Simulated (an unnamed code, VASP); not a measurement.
## AgI in VASP and in the unnamed code

INCAR

```
SYSTEM = AgI
  PREC = Accurate
  ENCUT = 500
  EDIFF = 1E-6
  ISMEAR = -1
  SIGMA = 0.05
  LREAL = .False.
  LASPH = .True.
  NELM = 120
  ALGO = Normal
  ISIF = 2
  LWAVE = .False.
  LCHARG = .False.
  NBANDS = 26
  GGA_COMPAT = .False.
```

The input KPOINTS:

```
regular mesh
0
Gamma
  7 7 4
  0 0 0
```

The input POSCAR:

```
AgI
1.0
    4.5591937027      0.0000000000      0.0000000000
   -2.2795968513      3.9483775673      0.0000000000
    0.0000000000      0.0000000000      7.4695286806
I Ag
2 2
Direct
    0.3333333333      0.6666666667      0.5000000000
    0.6666666667      0.3333333333      0.0000000000
    0.3333333333      0.6666666667      0.1300000000
    0.6666666667      0.3333333333      0.6300000000
```

File input.yaml:

```yaml
crystal:
  lattice:
    - [4.5591937027, 0.0, 0.0]
    - [-2.2795968513, 3.9483775673, 0.0]
    - [0.0, 0.0, 7.4695286806]
  atoms:
    - { symbol: I, position: [0.3333333333, 0.6666666667, 0.5] }
    - { symbol: I, position: [0.6666666667, 0.3333333333, 0.0] }
    - { symbol: Ag, position: [0.3333333333, 0.6666666667, 0.13] }
    - { symbol: Ag, position: [0.6666666667, 0.3333333333, 0.63] }
kpoints:
  mp_grid: { grid: [7, 7, 4] }
scf:
  occupations: { method: fermi_dirac, width: 0.05 }
hamiltonian:
  xc: lda
  pseudopotentials: { kind: all_electron, lapw: { basis_error: 0.002 } }
output:
  forces: true
  stress: true
  eigenvalues: true
```

Change from the starting cell: volume scaled by 0.98.

Alike in both runs: task single point; functional LDA; k mesh 7 × 7 × 4; occupations fermi-dirac, width 0.05 eV; no spin polarisation.

```csv
,VASP,unnamed code
version,VASP 6.6.1,unnamed code
potentials or method,"VASP PAW LDA potentials, release 64 (I, Ag), cutoff 500 eV","all-electron LAPW, scalar-relativistic"
```

The unnamed code gave:

| Quantity | Value |
| --- | --- |
| gap on the k mesh at the Fermi level (eV) | 1.09 |
| least direct gap on the mesh (eV) | 1.09 |
| pressure (GPa) | -1.8 |
| traceless stress, the component that is largest in VASP (GPa) | 0.31 |
| rms of the force components (eV/Å) | 0.048 |

Task: Estimate VASP's values.

Result: gap on the k mesh at the Fermi level (eV): 1.13; least direct gap on the mesh (eV): 1.13; pressure (GPa): -1.8; traceless stress, the component that is largest in VASP (GPa): 0.32; rms of the force components (eV/Å): 0.048.

LDA's correlation is that of Perdew and Zunger in VASP and of Perdew and Wang (1992) in the unnamed code. Atom by atom the forces differ by 0.000 eV/Å (rms over components). The unnamed code ran all-electron here, and VASP with PAW potentials.

Neither program's run includes spin-orbit coupling.

Time and hardware:

- unnamed code: 32 s of wall time on 2 threads of an Arm Neoverse V2, started by `dft run input.yaml --threads 2 --pin off --max-ram 6144MiB --backend cpu --events-out ev --progress --plain --runs-dir out`.

Each run was timed once on a host shared with other jobs, which can slow it. A run may also have computed things that aren't shown. The unnamed code was a development build.
